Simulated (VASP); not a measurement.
# Na (Im-3m) in VASP: notebook, part 2 of 3

VASP 6.6.1. Earlier steps stand in the parts before.

## (3) Single point, PBEsol

This run uses another cell than the first one, of 9.96 Å³/atom.

Contents of INCAR:

```
PREC = Accurate
ENCUT = 500
EDIFF = 1E-6
ISMEAR = 0
SIGMA = 0.1
LREAL = False
LASPH = True
NELM = 120
ALGO = Normal
ISIF = 2
LWAVE = False
LCHARG = False
GGA = PS
NBANDS = 10
GGA_COMPAT = False
```

Contents of KPOINTS:

```
Automatic mesh
0
Gamma
  22 22 22
```

Contents of POSCAR:

```
Na
1.0
   -1.3552192683      1.3552192683      1.3552192683
    1.3552192683     -1.3552192683      1.3552192683
    1.3552192683      1.3552192683     -1.3552192683
Na
1
Direct
    0.0000000000      0.0000000000      0.0000000000
```

Potentials or basis: VASP PAW PBE potentials, release 64 (Na_pv).

Started as:

```bash
cat potpaw_PBE.64/Na_pv/POTCAR > POTCAR
mpirun -np 1 vasp_std > vasp.out
```

OUTCAR:

```text
PREC = Accurate
   ENCUT = 500
   EDIFF = 1E-6
   ISMEAR = 0
   LREAL = False
   LASPH = True
   NELM = 120
   ISIF = 2
   GGA = PS

 ion  position               nearest neighbor table
   1  0.000  0.000  0.000-

  LATTYP: Found a body centered cubic cell.
 ALAT       =     2.7104385366

  Lattice vectors:

 A1 = (  -1.3552192683,   1.3552192683,   1.3552192683)
 A2 = (   1.3552192683,  -1.3552192683,   1.3552192683)
 A3 = (   1.3552192683,   1.3552192683,  -1.3552192683)

Analysis of symmetry for initial positions (statically):
=====================================================================
 Subroutine PRICEL returns:
 Original cell was already a primitive cell.

 Routine SETGRP: Setting up the symmetry group for a
 body centered cubic supercell.

 Subroutine GETGRP returns: Found 48 space group operations
 (whereof 48 operations were pure point group operations)
 out of a pool of 48 trial point group operations.

The static configuration has the point symmetry O_h .

Analysis of symmetry for dynamics (positions and initial velocities):
=====================================================================
 Subroutine PRICEL returns:
 Original cell was already a primitive cell.

 Routine SETGRP: Setting up the symmetry group for a
 body centered cubic supercell.

 Subroutine GETGRP returns: Found 48 space group operations
 (whereof 48 operations were pure point group operations)
 out of a pool of 48 trial point group operations.

The dynamic configuration has the point symmetry O_h .

 Subroutine INISYM returns: Found 48 space group operations
 (whereof 48 operations are pure point group operations),
 and found     1 'primitive' translations

----------------------------------------------------------------------------------------

                                     Primitive cell

  volume of cell :       9.9561

  direct lattice vectors                    reciprocal lattice vectors
    -1.355219268  1.355219268  1.355219268     0.000000000  0.368943987  0.368943987
     1.355219268 -1.355219268  1.355219268     0.368943987  0.000000000  0.368943987
     1.355219268  1.355219268 -1.355219268     0.368943987  0.368943987  0.000000000

  length of vectors
     2.347308628  2.347308628  2.347308628     0.521765590  0.521765590  0.521765590

  position of ions in fractional coordinates (direct lattice)
     0.000000000  0.000000000  0.000000000

  ion indices of the primitive-cell ions
   primitive index   ion index
                 1           1

----------------------------------------------------------------------------------------

 KPOINTS: Automatic mesh

Automatic generation of k-mesh.
 Grid dimensions read from file:
 generate k-points for:   22   22   22

 Generating k-lattice:

  Cartesian coordinates                     Fractional coordinates (reciprocal lattice)
     0.000000000  0.016770181  0.016770181     0.045454545  0.000000000  0.000000000
     0.016770181  0.000000000  0.016770181     0.000000000  0.045454545  0.000000000
     0.016770181  0.016770181  0.000000000     0.000000000  0.000000000  0.045454545

  Length of vectors
     0.023716618  0.023716618  0.023716618

  Shift w.r.t. Gamma in fractional coordinates (k-lattice)
     0.000000000  0.000000000  0.000000000

 Subroutine IBZKPT returns following result:
 ===========================================

 Found    328 irreducible k-points:

 Following reciprocal coordinates:
            Coordinates               Weight
  0.000000  0.000000  0.000000      1.000000
  0.045455  0.000000  0.000000     12.000000
  0.090909  0.000000  0.000000     12.000000
  0.136364  0.000000  0.000000     12.000000
  0.181818  0.000000  0.000000     12.000000
  0.227273  0.000000  0.000000     12.000000
[... 16 lines left out ...]
  0.090909  0.090909  0.000000     24.000000
  0.136364  0.090909 -0.000000     48.000000
 [... further k-points ...]
   k-points           NKPTS =    328   k-points in BZ     NKDIM =    328   number of bands    NBANDS=     10
   number of dos      NEDOS =    301   number of ions     NIONS =      1
   total plane-waves  NPLWV =   5832
   dimension x,y,z NGX =    18 NGY =   18 NGZ =   18
   dimension x,y,z NGXF=    36 NGYF=   36 NGZF=   36
   ions per type =               1
   NGX,Y,Z   is equivalent  to a cutoff of  12.75, 12.75, 12.75 a.u.
   NGXF,Y,Z  is equivalent  to a cutoff of  25.50, 25.50, 25.50 a.u.
 SYSTEM =  unknown system
   PREC   = accura    normal or accurate (medium, high low for compatibility)
   ISTART =      0    job   : 0-new  1-cont  2-samecut
   ICHARG =      2    charge: 1-file 2-atom 10-const
   ISPIN  =      1    spin polarized calculation?
   LNONCOLLINEAR =      F non collinear calculations
   LSORBIT =      F    spin-orbit coupling
   LASPH  =      T    aspherical Exc in radial PAW
   ENCUT  =  500.0 eV  36.75 Ry    6.06 a.u.   4.28  4.28  4.28*2*pi/ulx,y,z
   NELM   =    120;   NELMIN=  2; NELMDL= -5     # of ELM steps
   EDIFF  = 0.1E-05   stopping-criterion for ELM
   LREAL  =      F    real-space projection
   EDIFFG = 0.1E-04   stopping-criterion for IOM
   NSW    =      0    number of steps for IOM
   IBRION =     -1    ionic relax: 0-MD 1-quasi-New 2-CG
   NFREE  =      0    steps in history (QN), initial steepest desc. (CG)
   ISIF   =      2    stress and relaxation
   ISYM   =      2    0-nonsym 1-usesym 2-fastsym
   POTIM  = 0.5000    time-step for ionic-motion
   TEBEG  =    0.0;   TEEND  =   0.0 temperature during run
   PSTRESS=    0.0 pullay stress
   NELECT =       7.0000    total number of electrons
   NUPDOWN=      -1.0000    fix difference up-down
   EMIN   =  10.00;   EMAX   =-10.00  energy-range for DOS
   EFERMI =   0.00;   METHOD = LEGACY
   ISMEAR =     0;   SIGMA  =   0.10  broadening in eV -4-tet -1-fermi 0-gaus
   EFERMI_NEDOS =   21; number of points for ismear=-14 and -15
   IALGO  =     38    algorithm
   IMIX   =      4    mixing-type and parameters
     AMIX     =   0.40;   BMIX     =  1.00
     AMIX_MAG =   1.60;   BMIX_MAG =  1.00
  volume/ion in A,a.u.               =       9.96        67.19
  Fermi-wavevector in a.u.,A,eV,Ry     =   1.455720  2.750913 28.832401  2.119122
  Thomas-Fermi vector in A             =   2.572722
   LORBIT       =      0    0 simple, 1 ext, 2 COOP (PROOUT), +10 PAW based schemes
   GGA     = PS    functional components
   LHFCALC =     F    Hartree Fock is set to
   AEXX    =    0.0000 exact exchange contribution
   IVDW    =     0    specifies the selected vdW correction
   LEPSILON=     F    determine dielectric tensor
   LRPA    =     F    only Hartree local field effects (RPA)
 non-spin polarized calculation
 Gauss-broadening in eV      SIGMA  =   0.10
  energy-cutoff  :      500.00
  volume of cell :        9.96
 maximum number of plane-waves:       261
 NGX is ok and might be reduce to    18

 number of electron       7.0000009 magnetization

 Free energy of the ion-electron system (eV)
  ---------------------------------------------------
  ext. energy  EPLUGINS =         0.00000000
  ---------------------------------------------------
  free energy    TOTEN  =         1.93846804 eV

  energy without entropy =        1.93958373  energy(sigma->0) =        1.93902589

 E-fermi :   9.0098     XC(G=0): -11.4167

 val. band max:        8.9684299215   @ k =  -0.3636   0.4091   0.1818
 cond. band min:       9.0446867323   @ k =  -0.4091   0.4545   0.0455
 fundamental gap:      0.0762568108
 Fermi energy:         9.0097622784

 k-point     1 :       0.0000    0.0000    0.0000
  band No.  band energies     occupation
      1     -17.3135      2.00000
      2     -17.3135      2.00000
      3     -17.3135      2.00000
      4       1.5455      2.00000
      5      31.2703      0.00000
      6      31.2703      0.00000
      7      31.2703      0.00000
      8      33.7993      0.00000
      9      33.7993      0.00000
     10      35.3450      0.00000
[... 287 lines left out ...]
 k-point    24 :       0.1364    0.0909   -0.0000
  band No.  band energies     occupation
      1     -17.9158      2.00000
      2     -17.4388      2.00000
      3     -17.3580      2.00000
      4       3.3878      2.00000
      5      23.1277      0.00000
      6      25.2109      0.00000
      7      31.1178      0.00000
      8      31.5371      0.00000
      9      34.2673      0.00000
     10      39.4653      0.00000

 [... further k-points ...]

------------------------ aborting loop because EDIFF is reached ----------------------------------------

  FORCE on cell =-STRESS in cart. coord.  units (eV):
  Direction    XX          YY          ZZ          XY          YZ          ZX
  --------------------------------------------------------------------------------------
  -------------------------------------------------------------------------------------
  Total        7.5081075      7.5081075      7.5081075     -0.0000000     -0.0000000      0.0000000
  in kB     1208.2376682   1208.2376682   1208.2376682     -0.0000000     -0.0000000      0.0000000
  external PRESSURE =    1208.2376682 kB  Pullay stress =       0.0000000 kB

 VOLUME and BASIS-vectors are now :
 -----------------------------------------------------------------------------
  energy-cutoff  :      500.00
  volume of cell :        9.96
      direct lattice vectors                 reciprocal lattice vectors
    -1.355219268  1.355219268  1.355219268     0.000000000  0.368943987  0.368943987
     1.355219268 -1.355219268  1.355219268     0.368943987  0.000000000  0.368943987
     1.355219268  1.355219268 -1.355219268     0.368943987  0.368943987  0.000000000

 POSITION                                       TOTAL-FORCE (eV/Angst)
 -----------------------------------------------------------------------------------
      0.00000      0.00000      0.00000         0.000000      0.000000     -0.000000
 -----------------------------------------------------------------------------------
    total drift:                                0.000000      0.000000     -0.000000

  FREE ENERGIE OF THE ION-ELECTRON SYSTEM (eV)
  ---------------------------------------------------
  free  energy   TOTEN  =         1.9384680412 eV

  energy  without entropy=        1.9395837333  energy(sigma->0) =        1.93902589
```

OSZICAR:

```text
N       E                     dE             d eps       ncg     rms          rms(c)
DAV:   1     0.355798505539E+02    0.35580E+02   -0.40051E+03  6704   0.878E+02
DAV:   2     0.234068054097E+01   -0.33239E+02   -0.32884E+02  7248   0.187E+02
DAV:   3     0.190728792085E+01   -0.43339E+00   -0.43304E+00  7722   0.219E+01
DAV:   4     0.190639480354E+01   -0.89312E-03   -0.89308E-03  8042   0.911E-01
DAV:   5     0.190639307567E+01   -0.17279E-05   -0.17269E-05  7696   0.375E-02    0.105E+00
DAV:   6     0.192434233215E+01    0.17949E-01   -0.19763E-03  8638   0.627E-01    0.643E-01
DAV:   7     0.193843073509E+01    0.14088E-01   -0.40610E-03  8824   0.900E-01    0.367E-02
DAV:   8     0.193846358615E+01    0.32851E-04   -0.27659E-04  8118   0.303E-01    0.674E-03
DAV:   9     0.193846650713E+01    0.29210E-05   -0.11793E-05  8438   0.617E-02    0.215E-03
DAV:  10     0.193846807902E+01    0.15719E-05   -0.61927E-07  4826   0.140E-02    0.216E-04
DAV:  11     0.193846804116E+01   -0.37852E-07   -0.46115E-08  4710   0.289E-03
   1 F= 0.19384680E+01 E0= 0.19390259E+01  d E =-.111569E-02
```

stdout:

```text
POSCAR found type information on POSCAR Na
 POSCAR found :  1 types and       1 ions
 scaLAPACK will be used
 -----------------------------------------------------------------------------
|                                                                             |
|                                                                             |
|     You enforced a specific xc type in the INCAR file but a different       |
|     I HOPE YOU KNOW WHAT YOU ARE DOING!                                     |
|                                                                             |
 -----------------------------------------------------------------------------

 LDA part: xc-table for (Slater+PW92), standard interpolation
 POSCAR, INCAR and KPOINTS ok, starting setup
 FFT: planning ... GRIDC
 FFT: planning ... GRID_SOFT
 FFT: planning ... GRID
 WAVECAR not read
 entering main loop
```

It took 15 s on 1 thread of Intel Xeon (Emerald Rapids), shared host; peak memory 0.13 GiB.

Results:

| Property | Result |
| --- | --- |
| Free energy | 1.9385 eV |
| Pressure | 120.8 GPa |
| Band gap on the k mesh | zero (an odd number of electrons rules out a gap without spin polarisation) |

Caveat: the cell stands under pressure; the PAW data sets were made with another functional, which shifts forces and pressure a little.

## (4) Relaxation of cell and atoms, PBEsol, target pressure 1e-06 GPa, at which the enthalpy is minimised

This run uses another cell than the first one, of 13.71 Å³/atom.

Contents of INCAR:

```
PREC = Accurate
ENCUT = 500
EDIFF = 1E-7
ISMEAR = 0
SIGMA = 0.1
LREAL = F
LASPH = T
NELM = 120
ALGO = Normal
ISIF = 3
LWAVE = F
LCHARG = F
GGA = PS
IBRION = 2
NSW = 70
EDIFFG = -0.004
PSTRESS = 9.999999999999999e-06
GGA_COMPAT = F
NELMIN = 4
```

KPOINTS is that of step 3.

Contents of POSCAR:

```
Na
1.0
   -1.5075662564      1.5075662564      1.5075662564
    1.5075662564     -1.5075662564      1.5075662564
    1.5075662564      1.5075662564     -1.5075662564
Na
1
Direct
    0.0000000000      0.0000000000      0.0000000000
```

Started as:

```bash
cat potpaw_PBE.64/Na_pv/POTCAR > POTCAR
mpirun -np 1 vasp_std > vasp.out
```

It took 77 s on 1 thread of Intel Xeon (Emerald Rapids), shared host; peak memory 0.14 GiB.

The run converged. Its results:

```
Free energy                                                : -1.3692 eV
Relaxed volume                                             : 33.92 Å³/atom
Relaxed cell                                               : a = 3.532 Å, b = 3.532 Å, c = 3.532 Å, α = 109.47°, β = 109.47°, γ = 109.47°
Space group after relaxing (to 0.1 Å)                      : Im-3m (No. 229)
Energy change on relaxing (the run minimises the enthalpy) : -1491.5 meV/atom
Ionic steps                                                : 6
Pressure after relaxing                                    : 0.0 GPa
Band gap on the k mesh                                     : zero (an odd number of electrons rules out a gap without spin polarisation)
```

Step by step:
| step | energy change (eV) | largest force (eV/Å) | pressure (GPa) | volume (Å³) |
| --- | --- | --- | --- | --- |
| 1 | 0.0000 | 0.0000 | 48.22 | 13.71 |
| 2 | -1.2932 | 0.0000 | 7.32 | 23.62 |
| 3 | -1.4333 | 0.0000 | 3.30 | 28.04 |
| 4 | -1.4576 | 0.0000 | -2.48 | 38.46 |
| 5 | -1.4897 | 0.0000 | 0.54 | 32.89 |
| 6 | -1.4915 | 0.0000 | 0.01 | 33.92 |

Final structure:
```
Na
1.0
    -2.03932    2.03932    2.03932
     2.03932   -2.03932    2.03932
     2.03932    2.03932   -2.03932
Na
1
Direct
  0.00000 0.00000 0.00000
```

Levels at points of the mesh, in eV from the Fermi level:
```tsv
k point	band 1	band 2	band 3	band 4	band 5	band 6	band 7
(0.00, 0.00, 0.00)	-24.72	-24.72	-24.72	-3.47	12.32	12.32	12.32
(0.50, 0.00, 0.00)	-24.77	-24.74	-24.72	0.77	1.32	8.57	9.78
(0.50, 0.50, 0.50)	-24.76	-24.76	-24.76	4.66	4.66	5.20	5.20
```

Caveat: the cell is relaxed towards a set pressure, so the run minimises the enthalpy, not the energy; the volume moved by over 15 % at a fixed basis, so the end points are rough; the PAW data sets were made with another functional, which shifts forces and pressure a little. Zero-point motion and thermal expansion aren't in these numbers.

(Continued in part 3 of 3.)

The gap in the log of VASP goes by the Fermi energy; the results here count the filled bands.